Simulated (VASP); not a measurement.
# MoRu2 (P-6m2) in VASP: a series of runs, part 2 of 2

VASP 6.6.1. The steps go on from the part before.

**3. Single point, PBE**

The input, INCAR:

```
PREC     = Accurate       # precision mode
ENCUT    = 520            # plane-wave cutoff, eV
EDIFF    = 1E-7           # SCF threshold, eV
ISMEAR   = 0              # smearing method
SIGMA    = 0.1            # smearing width, eV
LREAL    = False          # projectors in reciprocal space
LASPH    = True           # aspherical terms in the spheres
NELM     = 100            # most SCF steps
ALGO     = Fast           # electronic algorithm
ISIF     = 2              # what is computed and relaxed
LWAVE    = False          # write WAVECAR
LCHARG   = True           # write CHGCAR
GGA      = PE             # functional
LELF     = True           # ELF
LVHAR    = True         
NBANDS   = 51             # bands
```

The input, KPOINTS:

```
Automatic mesh
0
Gamma
  18 18 4
```

The input, POSCAR:

```
MoRu2
1.0
    2.7534983880      0.0000000000      0.0000000000
   -1.3767491940      2.3845995533      0.0000000000
    0.0000000000      0.0000000000     13.1902409271
Mo Ru
2 4
Direct
    0.3333333333      0.6666666667      0.8306716872
    0.3333333333      0.6666666667      0.1693283128
    0.3333333333      0.6666666667      0.5000000000
    0.6666666667      0.3333333333      0.0000000000
    0.6666666667      0.3333333333      0.3377064704
    0.6666666667      0.3333333333      0.6622935296
```

Potentials or basis: VASP PAW PBE potentials, release 64 (Mo_sv, Ru_pv).

On the command line:

```sh
> cat potpaw_PBE.64/Mo_sv/POTCAR potpaw_PBE.64/Ru_pv/POTCAR > POTCAR
> mpirun -np 1 vasp_std > vasp.out
```

OUTCAR:

```text
PREC = Accurate
   ENCUT = 520
   EDIFF = 1E-7
   ISMEAR = 0
   LREAL = False
   LASPH = True
   NELM = 100
   ISIF = 2
   GGA = PE

 ion  position               nearest neighbor table
   1  0.333  0.667  0.831-   6 2.73   6 2.73   6 2.73   4 2.74   4 2.74   4 2.74
   2  0.333  0.667  0.169-   5 2.73   5 2.73   5 2.73   4 2.74   4 2.74   4 2.74
   3  0.333  0.667  0.500-   5 2.67   6 2.67   5 2.67   6 2.67   5 2.67   6 2.67
   4  0.667  0.333  0.000-   1 2.74   2 2.74   1 2.74   2 2.74   1 2.74   2 2.74
   5  0.667  0.333  0.338-   3 2.67   3 2.67   3 2.67   2 2.73   2 2.73   2 2.73
   6  0.667  0.333  0.662-   3 2.67   3 2.67   3 2.67   1 2.73   1 2.73   1 2.73

  LATTYP: Found a hexagonal cell.
 ALAT       =     2.7534983880
 C/A-ratio  =     4.7903572359

  Lattice vectors:

 A1 = (   2.7534983880,   0.0000000000,   0.0000000000)
 A2 = (  -1.3767491940,   2.3845995533,   0.0000000000)
 A3 = (   0.0000000000,   0.0000000000,  13.1902409271)

Analysis of symmetry for initial positions (statically):
=====================================================================
 Subroutine PRICEL returns:
 Original cell was already a primitive cell.

 Routine SETGRP: Setting up the symmetry group for a
 hexagonal supercell.

 Subroutine GETGRP returns: Found 12 space group operations
 (whereof 12 operations were pure point group operations)
 out of a pool of 24 trial point group operations.

The static configuration has the point symmetry D_3h.

Analysis of symmetry for dynamics (positions and initial velocities):
=====================================================================
 Subroutine PRICEL returns:
 Original cell was already a primitive cell.

 Routine SETGRP: Setting up the symmetry group for a
 hexagonal supercell.

 Subroutine GETGRP returns: Found 12 space group operations
 (whereof 12 operations were pure point group operations)
 out of a pool of 24 trial point group operations.

[... 130 lines left out ...]
  Fermi-wavevector in a.u.,A,eV,Ry     =   1.620505  3.062310 35.729375  2.626035
  Thomas-Fermi vector in A             =   2.714432
   LORBIT       =      0    0 simple, 1 ext, 2 COOP (PROOUT), +10 PAW based schemes
   GGA     = PE    functional components
   LHFCALC =     F    Hartree Fock is set to
   AEXX    =    0.0000 exact exchange contribution
   IVDW    =     0    specifies the selected vdW correction
   LEPSILON=     F    determine dielectric tensor
   LRPA    =     F    only Hartree local field effects (RPA)
 non-spin polarized calculation
 RMM-DIIS sequential band-by-band and
 Gauss-broadening in eV      SIGMA  =   0.10
  energy-cutoff  :      520.00
  volume of cell :       86.61
 maximum number of plane-waves:      2356
   NGX = 11   NGY = 11   NGZ = 49

 number of electron      84.0000006 magnetization

 Free energy of the ion-electron system (eV)
  ---------------------------------------------------
  ext. energy  EPLUGINS =         0.00000000
  ---------------------------------------------------
  free energy    TOTEN  =       -58.50602220 eV

  energy without entropy =      -58.47961387  energy(sigma->0) =      -58.49281803

 E-fermi :  12.2663     XC(G=0): -13.7722

 val. band max:       12.2642248141   @ k =   0.2778   0.0000   0.5000
 cond. band min:      12.2788749046   @ k =   0.0556   0.0556   0.5000
 fundamental gap:      0.0146500905
 Fermi energy:        12.2662845779

 k-point     1 :       0.0000    0.0000    0.0000
  band No.  band energies     occupation
      1     -48.4943      2.00000
      2     -48.4933      2.00000
      3     -31.0047      2.00000
      4     -30.5145      2.00000
      5     -30.3613      2.00000
      6     -30.3613      2.00000
[... 1285 lines left out ...]
     50      15.2756      0.00000
     51      16.0267      0.00000

 [... further k-points ...]

------------------------ aborting loop because EDIFF is reached ----------------------------------------

  FORCE on cell =-STRESS in cart. coord.  units (eV):
  Direction    XX          YY          ZZ          XY          YZ          ZX
  --------------------------------------------------------------------------------------
  -------------------------------------------------------------------------------------
  Total        0.0923947      0.0923947      0.1012647      0.0000000      0.0000000      0.0000000
  in kB        1.7092462      1.7092462      1.8733361      0.0000000      0.0000000      0.0000000
  external PRESSURE =       1.7639428 kB  Pullay stress =       0.0000000 kB

 VOLUME and BASIS-vectors are now :
 -----------------------------------------------------------------------------
  energy-cutoff  :      520.00
  volume of cell :       86.61
      direct lattice vectors                 reciprocal lattice vectors
     2.753498388  0.000000000  0.000000000     0.363174355  0.209678811  0.000000000
    -1.376749194  2.384599553  0.000000000     0.000000000  0.419357623  0.000000000
     0.000000000  0.000000000 13.190240927     0.000000000  0.000000000  0.075813627

 POSITION                                       TOTAL-FORCE (eV/Angst)
 -----------------------------------------------------------------------------------
     -0.00000      1.58973     10.95676        -0.000000     -0.000000      0.002443
     -0.00000      1.58973      2.23348         0.000000      0.000000     -0.002443
     -0.00000      1.58973      6.59512         0.000000     -0.000000      0.000000
      1.37675      0.79487      0.00000         0.000000     -0.000000      0.000000
      1.37675      0.79487      4.45443        -0.000000     -0.000000      0.016026
      1.37675      0.79487      8.73581        -0.000000     -0.000000     -0.016026
 -----------------------------------------------------------------------------------
    total drift:                                0.000001     -0.000000      0.000000

  FREE ENERGIE OF THE ION-ELECTRON SYSTEM (eV)
  ---------------------------------------------------
  free  energy   TOTEN  =       -58.5060222022 eV

  energy  without entropy=      -58.4796138673  energy(sigma->0) =      -58.49281803
```

OSZICAR:

```text
N       E                     dE             d eps       ncg     rms          rms(c)
DAV:   1     0.109701317319E+04    0.10970E+04   -0.51432E+04 11338   0.180E+03
DAV:   2    -0.181279325436E+02   -0.11151E+04   -0.10878E+04 11816   0.576E+02
DAV:   3    -0.616025576395E+02   -0.43475E+02   -0.41448E+02 14195   0.112E+02
DAV:   4    -0.626716079977E+02   -0.10691E+01   -0.10535E+01 12982   0.144E+01
[... 15 lines left out ...]
RMM:  20    -0.585060221588E+02    0.58299E-07   -0.12015E-06 10889   0.269E-03    0.798E-03
RMM:  21    -0.585060226175E+02   -0.45879E-06   -0.14852E-06 12434   0.569E-03    0.482E-03
RMM:  22    -0.585060224233E+02    0.19423E-06   -0.19494E-07  7805   0.166E-03    0.373E-03
RMM:  23    -0.585060222650E+02    0.15827E-06   -0.12019E-07  7490   0.147E-03    0.109E-03
RMM:  24    -0.585060222022E+02    0.62830E-07   -0.40704E-08  6482   0.733E-04
   1 F= -.58506022E+02 E0= -.58492818E+02  d E =-.264083E-01
```

stdout:

```text
POSCAR found type information on POSCAR MoRu
 POSCAR found :  2 types and       6 ions
 scaLAPACK will be used
 LDA part: xc-table for (Slater+PW92), standard interpolation
 POSCAR, INCAR and KPOINTS ok, starting setup
 FFT: planning ... GRIDC
 FFT: planning ... GRID_SOFT
 FFT: planning ... GRID
 WAVECAR not read
 entering main loop
```

Run time: 6.2 min. Hardware: 1 thread of Intel Xeon 6975P-C (Granite Rapids), shared host; peak memory 0.46 GiB.

Results:

| Item | Value |
| --- | --- |
| Free energy | -58.5060 eV |
| Pressure | 0.2 GPa |
| Largest force | 0.016 eV/Å |
| Band gap on the k mesh | zero (bands 42 and 43 overlap by 2.45 eV) |

Forces in eV/Å, atoms in the order of the input:
```
Mo   0.000  0.000  0.002
Mo   0.000  0.000 -0.002
Ru   0.000  0.000  0.000
Ru   0.000  0.000  0.000
Ru   0.000  0.000  0.016
Ru   0.000  0.000 -0.016
```

Levels at points of the mesh, in eV from the Fermi level:
| k point | band 38 | band 39 | band 40 | band 41 | band 42 | band 43 | band 44 | band 45 | band 46 | band 47 |
| --- | --- | --- | --- | --- | --- | --- | --- | --- | --- | --- |
| (0.00, 0.00, 0.00) | -1.20 | -1.20 | -0.99 | -0.79 | -0.79 | -0.77 | -0.66 | -0.66 | 0.47 | 0.47 |
| (0.50, 0.00, 0.00) | -0.26 | -0.21 | 0.62 | 1.31 | 1.66 | 1.71 | 1.75 | 2.04 | 2.15 | 2.25 |
| (0.00, 0.00, 0.50) | -1.60 | -1.08 | -1.08 | -1.00 | -1.00 | -0.30 | -0.30 | -0.08 | -0.08 | 0.66 |
| (0.50, 0.00, 0.50) | 0.17 | 0.38 | 0.53 | 0.79 | 1.38 | 1.44 | 1.70 | 1.74 | 1.79 | 2.31 |

The gap in the log of VASP goes by the Fermi energy; the results here count the filled bands.